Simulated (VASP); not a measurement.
# Li27TeCl26 (a cell with a defect) in VASP: relaxation of the atoms with PBE

Aim: the relaxation of the atoms of Li27TeCl26 (a cell with a defect) with PBE.

All numbers are computed with VASP 6.6.1; they aren't measurements. Logs are shortened: lines on timing, memory, paths and dates and some standing lists are left out, and cuts for length are marked.

## Step 1: The cell of the first run

The cell holds a defect, 54 atoms: a = 10.785 Å, b = 10.785 Å, c = 10.785 Å, α = 60.00°, β = 60.00°, γ = 60.00°.

## Step 2: Relaxation of the atoms, PBE

File INCAR:

```
SYSTEM = Li27TeCl26
PREC = Accurate
ENCUT = 520
EDIFF = 1E-7
ISMEAR = -1
SIGMA = 0.01
LREAL = Auto
LASPH = .TRUE.
NELM = 100
ALGO = Normal
ISIF = 2
LWAVE = .FALSE.
LCHARG = .FALSE.
GGA = PE
IBRION = 2
NSW = 60
EDIFFG = -0.03
NELECT = 270.0
LUSENCCL = .FALSE.
```

File KPOINTS:

```
regular mesh
0
G
  2 2 2
  0 0 0
```

File POSCAR:

```
Li27TeCl26
1.0
    0.0000000000      7.6263670170      7.6263670170
    7.6263670170      0.0000000000      7.6263670170
    7.6263670170      7.6263670170      0.0000000000
Li Te Cl
27 1 26
Direct
    0.0000000000      0.0000000000      0.0000000000
    0.0000000000      0.0000000000      0.3333333333
    0.0000000000      0.0000000000      0.6666666667
    0.0000000000      0.3333333333      0.0000000000
    0.0000000000      0.3333333333      0.3333333333
    0.0000000000      0.3333333333      0.6666666667
    0.0000000000      0.6666666667      0.0000000000
    0.0000000000      0.6666666667      0.3333333333
    0.0000000000      0.6666666667      0.6666666667
    0.3333333333      0.0000000000      0.0000000000
    0.3333333333      0.0000000000      0.3333333333
    0.3333333333      0.0000000000      0.6666666667
    0.3333333333      0.3333333333      0.0000000000
    0.3333333333      0.3333333333      0.3333333333
    0.3333333333      0.3333333333      0.6666666667
    0.3333333333      0.6666666667      0.0000000000
    0.3333333333      0.6666666667      0.3333333333
    0.3333333333      0.6666666667      0.6666666667
    0.6666666667      0.0000000000      0.0000000000
    0.6666666667      0.0000000000      0.3333333333
    0.6666666667      0.0000000000      0.6666666667
    0.6666666667      0.3333333333      0.0000000000
    0.6666666667      0.3333333333      0.3333333333
    0.6666666667      0.3333333333      0.6666666667
    0.6666666667      0.6666666667      0.0000000000
    0.6666666667      0.6666666667      0.3333333333
    0.6666666667      0.6666666667      0.6666666667
    0.1666666667      0.1666666667      0.1666666667
    0.1666666667      0.1666666667      0.5000000000
    0.1666666667      0.1666666667      0.8333333333
    0.1666666667      0.5000000000      0.1666666667
    0.1666666667      0.5000000000      0.5000000000
    0.1666666667      0.5000000000      0.8333333333
    0.1666666667      0.8333333333      0.1666666667
    0.1666666667      0.8333333333      0.5000000000
    0.1666666667      0.8333333333      0.8333333333
    0.5000000000      0.1666666667      0.1666666667
    0.5000000000      0.1666666667      0.5000000000
    0.5000000000      0.1666666667      0.8333333333
    0.5000000000      0.5000000000      0.1666666667
    0.5000000000      0.5000000000      0.5000000000
    0.5000000000      0.5000000000      0.8333333333
    0.5000000000      0.8333333333      0.1666666667
    0.5000000000      0.8333333333      0.5000000000
    0.5000000000      0.8333333333      0.8333333333
    0.8333333333      0.1666666667      0.1666666667
    0.8333333333      0.1666666667      0.5000000000
    0.8333333333      0.1666666667      0.8333333333
    0.8333333333      0.5000000000      0.1666666667
    0.8333333333      0.5000000000      0.5000000000
    0.8333333333      0.5000000000      0.8333333333
    0.8333333333      0.8333333333      0.1666666667
    0.8333333333      0.8333333333      0.5000000000
    0.8333333333      0.8333333333      0.8333333333
```

Potentials or basis: VASP PAW PBE potentials, release 64 (Li_sv, Te, Cl).

Launch:

```sh
> cat potpaw_PBE.64/Li_sv/POTCAR potpaw_PBE.64/Te/POTCAR potpaw_PBE.64/Cl/POTCAR > POTCAR
> mpirun -np 1 vasp_std > vasp.out
```

OUTCAR:

```text
SYSTEM = Li27TeCl26
   PREC = Accurate
   ENCUT = 520
   EDIFF = 1E-7
   ISMEAR = -1
   LREAL = Auto
   LASPH = .TRUE.
   NELM = 100
   ISIF = 2
   GGA = PE
   IBRION = 2
   NSW = 60
   EDIFFG = -0.03
   NELECT = 270.0

 ion  position               nearest neighbor table
   1  0.000  0.000  0.000-  30 2.54  34 2.54  36 2.54  46 2.54  48 2.54  52 2.54
   2  0.000  0.000  0.333-  34 2.54  46 2.54  35 2.54  28 2.54  47 2.54  53 2.54
   3  0.000  0.000  0.667-  36 2.54  48 2.54  29 2.54  47 2.54  35 2.54  54 2.54
   4  0.000  0.333  0.000-  30 2.54  46 2.54  33 2.54  28 2.54  49 2.54  51 2.54
   5  0.000  0.333  0.333-  28 2.54  47 2.54  49 2.54  29 2.54  31 2.54  50 2.54
   6  0.000  0.333  0.667-  29 2.54  30 2.54  48 2.54  51 2.54  50 2.54  32 2.54
[... 46 lines left out ...]
  53  0.833  0.833  0.500-  27 2.54  20 2.54   8 2.54   2 2.54  21 2.54   9 2.54
  54  0.833  0.833  0.833-   9 2.54  21 2.54  25 2.54  19 2.54   7 2.54   3 2.54

  LATTYP: Found a face centered cubic cell.
 ALAT       =    15.2527340340

  Lattice vectors:

 A1 = (   0.0000000000,   7.6263670170,   7.6263670170)
 A2 = (   7.6263670170,   0.0000000000,   7.6263670170)
 A3 = (   7.6263670170,   7.6263670170,   0.0000000000)

Analysis of symmetry for initial positions (statically):
=====================================================================
 Subroutine PRICEL returns:
 Original cell was already a primitive cell.

 Routine SETGRP: Setting up the symmetry group for a
 face centered cubic supercell.

 Subroutine GETGRP returns: Found 48 space group operations
 (whereof  6 operations were pure point group operations)
 out of a pool of 48 trial point group operations.

The static configuration has the point symmetry C_3v.
 The point group associated with its full space group is O_h .

Analysis of symmetry for dynamics (positions and initial velocities):
=====================================================================
 Subroutine PRICEL returns:
 Original cell was already a primitive cell.

 Routine SETGRP: Setting up the symmetry group for a
 face centered cubic supercell.

 Subroutine GETGRP returns: Found 48 space group operations
 (whereof  6 operations were pure point group operations)
 out of a pool of 48 trial point group operations.

[... 185 lines left out ...]
   EDIFFG = -.3E-01   stopping-criterion for IOM
   NSW    =     60    number of steps for IOM
   IBRION =      2    ionic relax: 0-MD 1-quasi-New 2-CG
   NFREE  =      1    steps in history (QN), initial steepest desc. (CG)
   ISIF   =      2    stress and relaxation
   ISYM   =      2    0-nonsym 1-usesym 2-fastsym
   POTIM  = 0.5000    time-step for ionic-motion
   TEBEG  =    0.0;   TEEND  =   0.0 temperature during run
   PSTRESS=    0.0 pullay stress
   NELECT =     270.0000    total number of electrons
   NUPDOWN=      -1.0000    fix difference up-down
   EMIN   =  10.00;   EMAX   =-10.00  energy-range for DOS
   EFERMI =   0.00;   METHOD = LEGACY
   ISMEAR =    -1;   SIGMA  =   0.01  broadening in eV -4-tet -1-fermi 0-gaus
   EFERMI_NEDOS =   21; number of points for ismear=-14 and -15
   IALGO  =     38    algorithm
   IMIX   =      4    mixing-type and parameters
     AMIX     =   0.40;   BMIX     =  1.00
     AMIX_MAG =   1.60;   BMIX_MAG =  1.00
  volume/ion in A,a.u.               =      16.43       110.86
  Fermi-wavevector in a.u.,A,eV,Ry     =   1.101206  2.080977 16.499154  1.212654
  Thomas-Fermi vector in A             =   2.237629
   LORBIT       =      0    0 simple, 1 ext, 2 COOP (PROOUT), +10 PAW based schemes
   GGA     = PE    functional components
   LHFCALC =     F    Hartree Fock is set to
   AEXX    =    0.0000 exact exchange contribution
   IVDW    =     0    specifies the selected vdW correction
   LEPSILON=     F    determine dielectric tensor
   LRPA    =     F    only Hartree local field effects (RPA)
 conjugate gradient relaxation of ions
 non-spin polarized calculation
  energy-cutoff  :      520.00
  volume of cell :      887.12
 maximum number of plane-waves:     23973
   NGX = 41   NGY = 41   NGZ = 41

--------------------------------------- Ionic step        1  -------------------------------------------

 number of electron     269.9999999 magnetization

 Free energy of the ion-electron system (eV)
  ---------------------------------------------------
  ext. energy  EPLUGINS =         0.00000000
  ---------------------------------------------------
  free energy    TOTEN  =      -192.66198784 eV

  energy without entropy =     -192.66198784  energy(sigma->0) =     -192.66198784

------------------------ aborting loop because EDIFF is reached ----------------------------------------

  FORCE on cell =-STRESS in cart. coord.  units (eV):
  Direction    XX          YY          ZZ          XY          YZ          ZX
  --------------------------------------------------------------------------------------
  -------------------------------------------------------------------------------------
  Total       21.1767441     21.1767441     21.1767441     -0.0000000     -0.0000000      0.0000000
  in kB       38.2460572     38.2460572     38.2460572     -0.0000000     -0.0000000      0.0000000
  external PRESSURE =      38.2460572 kB  Pullay stress =       0.0000000 kB
[... 427 lines left out ...]
--------------------------------------- Ionic step        6  -------------------------------------------

 number of electron     270.0000016 magnetization

 Free energy of the ion-electron system (eV)
  ---------------------------------------------------
  ext. energy  EPLUGINS =         0.00000000
  ---------------------------------------------------
  free energy    TOTEN  =      -192.99840353 eV

  energy without entropy =     -192.99840353  energy(sigma->0) =     -192.99840353

 E-fermi :   3.8593     XC(G=0):  -8.9332

 val. band max:        3.5298599134   @ k =   0.0000   0.0000   0.0000
 cond. band min:       7.3969898722   @ k =   0.0000   0.0000   0.0000
 fundamental gap:      3.8671299588
 Fermi energy:         3.8593055978

 k-point     1 :       0.0000    0.0000    0.0000
  band No.  band energies     occupation
      1     -42.7964      2.00000
      2     -42.6669      2.00000
      3     -42.6669      2.00000
      4     -42.6661      2.00000
      5     -42.6661      2.00000
      6     -42.6661      2.00000
[... 439 lines left out ...]
    146       8.8679      0.00000
    147       8.8757      0.00000
 [bands above 147 left out]

------------------------ aborting loop because EDIFF is reached ----------------------------------------

  FORCE on cell =-STRESS in cart. coord.  units (eV):
  Direction    XX          YY          ZZ          XY          YZ          ZX
  --------------------------------------------------------------------------------------
  -------------------------------------------------------------------------------------
  Total       21.1075819     21.1075819     21.1075819     -0.0000000     -0.0000000      0.0000000
  in kB       38.1211474     38.1211474     38.1211474     -0.0000000     -0.0000000      0.0000000
  external PRESSURE =      38.1211474 kB  Pullay stress =       0.0000000 kB
[... 69 lines left out ...]
  FREE ENERGIE OF THE ION-ELECTRON SYSTEM (eV)
  ---------------------------------------------------
  free  energy   TOTEN  =      -192.9984035290 eV

  energy  without entropy=     -192.9984035290  energy(sigma->0) =     -192.99840353

 reached required accuracy - stopping structural energy minimisation
```

Run time: 11 min. Hardware: 1 × NVIDIA H100 80GB with 1 thread of Intel Xeon Platinum 8481C at 2.70GHz (Sapphire Rapids), shared host; peak memory 1.8 GiB.

Results:

* Free energy: -192.9984 eV
* Energy gained by relaxing: 6.2 meV/atom
* Ionic steps: 6
* Largest force after relaxing: 0.027 eV/Å

Forces in eV/Å, atoms in the order of the input:
```
Li   0.010  0.010  0.010
Li   0.000  0.000  0.011
Li  -0.010 -0.010  0.010
Li   0.000  0.011  0.000
Li  -0.011  0.000  0.000
Li  -0.013  0.013  0.000
Li  -0.010  0.010 -0.010
Li  -0.013  0.000  0.013
Li   0.000  0.013  0.013
Li   0.011  0.000  0.000
Li   0.000 -0.011  0.000
Li   0.013 -0.013  0.000
Li   0.000  0.000 -0.011
Li  -0.010 -0.010 -0.010
Li   0.010  0.010 -0.010
Li   0.013  0.000 -0.013
Li   0.010 -0.010  0.010
Li   0.000 -0.013 -0.013
Li   0.010 -0.010 -0.010
Li   0.000 -0.013  0.013
Li   0.013  0.000  0.013
Li   0.000  0.013 -0.013
Li  -0.010  0.010  0.010
Li  -0.013  0.000 -0.013
Li   0.013  0.013  0.000
Li  -0.013 -0.013  0.000
Li   0.000  0.000  0.000
Te   0.000  0.000  0.000
Cl  -0.005 -0.005  0.000
Cl   0.005  0.005  0.000
Cl  -0.005  0.000 -0.005
Cl   0.005 -0.005 -0.005
Cl   0.000  0.005 -0.005
Cl   0.005  0.000  0.005
Cl   0.000 -0.005  0.005
Cl  -0.005  0.005  0.005
Cl   0.000 -0.005 -0.005
Cl  -0.005  0.005 -0.005
Cl   0.005  0.000 -0.005
Cl  -0.005 -0.005  0.005
Cl   0.005  0.005  0.005
Cl   0.000  0.000  0.027
Cl   0.005 -0.005  0.000
Cl   0.000  0.027  0.000
Cl  -0.027  0.000  0.000
Cl   0.000  0.005  0.005
Cl  -0.005  0.000  0.005
Cl   0.005 -0.005  0.005
Cl  -0.005  0.005  0.000
Cl   0.027  0.000  0.000
Cl   0.000 -0.027  0.000
Cl   0.005  0.005 -0.005
Cl   0.000  0.000 -0.027
Cl  -0.005 -0.005 -0.005
```

The path:
```
step  energy change (eV)  largest force (eV/Å)  pressure (GPa)
   1              0.0000                0.4951            3.82
   2             -0.1459                0.3631            3.81
   3             -0.3184                0.1649            3.86
   4             -0.3189                0.1632            3.86
   5             -0.3297                0.1024            3.84
   6             -0.3364                0.0268            3.81
```

Caveat: the cell carries a net charge on a neutralising background, which shifts energy and pressure; the cell is charged against a uniform background, so pressure and absolute levels hang on convention; the cutoff is under 1.25 times the usual one of these potentials, so pressure, stress and relaxed cells hold a basis-set (Pulay) error; spin-orbit coupling is left out, which moves the levels of the heavy elements.
